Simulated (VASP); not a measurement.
## Cd2SeS: single point with PBE

Cd2SeS:

```
Cd S Se
1.0
     4.19099    0.00000    0.00000
     0.00000    5.92695    0.00000
     0.00000    0.00000    8.60502
Cd S Se
4 2 2
Direct
  0.00000 0.00853 0.00407
  0.50000 0.50853 0.23945
  0.00000 0.98533 0.48789
  0.50000 0.48533 0.75563
  0.50000 0.25166 0.00256
  0.00000 0.75166 0.24096
  0.50000 0.25447 0.49246
  0.00000 0.75447 0.75107
```

```yaml
Program: VASP 6.6.1
Task: single point
Functional: PBE
Potentials_or_basis: VASP PAW PBE potentials, release 64 (Cd, S, Se)
Cutoff: 400 eV
k_mesh: 6 × 4 × 4
Occupations: gaussian, width 0.03 eV
Spin: no spin polarisation
```

```json
{
 "Pressure": "2.0 GPa",
 "Largest force": "0.011 eV/Å",
 "Band gap on the k mesh": "0.70 eV"
}
```

Forces in eV/Å, atoms in the order of the input:
```
Cd   0.000  0.002  0.001
Cd   0.000  0.002 -0.001
Cd   0.000 -0.007  0.008
Cd   0.000 -0.007 -0.008
S    0.000 -0.001  0.000
S    0.000 -0.001  0.000
Se   0.000  0.006  0.002
Se   0.000  0.006 -0.002
```

Stress tensor (GPa, compression positive):
```
2.56 0.00 0.00
0.00 2.16 0.00
0.00 0.00 1.42
```

Levels at points of the mesh, in eV from the valence-band top:
```tsv
k point	band 34	band 35	band 36	band 37	band 38	band 39
(0.00, 0.00, 0.00)	-0.20	-0.13	0.00	0.70	3.08	3.81
(0.50, 0.00, 0.00)	-1.81	-0.97	-0.97	3.22	3.22	3.72
(0.00, 0.50, 0.00)	-0.82	-0.62	-0.62	2.62	2.62	3.28
(0.50, 0.50, 0.00)	-0.96	-0.82	-0.82	2.45	2.45	5.06
(0.00, 0.00, 0.50)	-0.71	-0.42	-0.05	2.39	2.44	3.80
(0.50, 0.00, 0.50)	-1.72	-1.57	-1.57	3.98	3.98	4.12
(0.00, 0.50, 0.50)	-0.95	-0.65	-0.65	3.04	3.04	3.29
(0.50, 0.50, 0.50)	-1.44	-1.18	-1.18	3.80	3.80	4.00
```

It took 5.1 min on 1 thread of Oxide Virtual Turin-like Processor, on a shared host, peak memory 0.32 GiB.

Caveat: semilocal functionals underestimate gaps, and a narrow one can read as zero.
